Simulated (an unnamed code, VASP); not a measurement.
**One calculation of Si4GePt, two programs**

```
Si Ge Pt
1.0
     2.95300    0.00000    0.00000
    -1.47650    2.55738    0.00000
     0.00000    0.00000   11.78200
Si Ge Pt
4 1 1
Direct
  0.33333 0.66667 0.62596
  0.00000 0.00000 0.87812
  0.00000 0.00000 0.12188
  0.33333 0.66667 0.37404
  0.66667 0.33333 0.50000
  0.66667 0.33333 0.00000
```

Change from the starting cell: species swapped into the TaWSe4 type (P-6m2, No. 187).

Alike in both runs: task relaxation of cell and atoms; functional PBE; k mesh 6 × 6 × 2; occupations gaussian, width 0.1 eV; no spin polarisation.

```csv
,VASP,unnamed code
version,VASP 6.6.1,unnamed code
potentials or method,"VASP PAW PBE potentials, release 64 (Si, Ge_d, Pt_sv_GW)","scalar-relativistic, plane waves, PAW"
plane-wave cutoff (eV),570,420
valence electrons in the cell,48,48
```

The unnamed code gave:

```
gap on the k mesh at the Fermi level, each at its own relaxed structure (eV)  : none
relaxed volume (Å³/atom)                                                      : 16.72
relaxed length of the cell vector where the two differ most in proportion (Å) : 9.071
```

Problem. Which values does VASP return?

Solution. gap on the k mesh at the Fermi level, each at its own relaxed structure (eV): none; relaxed volume (Å³/atom): 16.72; relaxed length of the cell vector where the two differ most in proportion (Å): 9.087.

A gap of «none» marks a metal or a gap that the smearing closes.

The k mesh is coarse, so the values compare programs but aren't converged. Neither program's run includes spin-orbit coupling.

Cost of the runs:

- unnamed code: 67 s of wall time on 1 thread of an Intel Xeon at 2.7 GHz, started by `dft run input.yaml --threads 1 --pin off --max-ram 2560MiB --backend cpu --events-out ev --progress --plain --runs-dir out`.

Each time is that of a single run on a host shared with other jobs, which can slow it. The unnamed code's time covers its whole relaxation, of 17 steps. The unnamed code was a development build. These times show the scale of the cost.
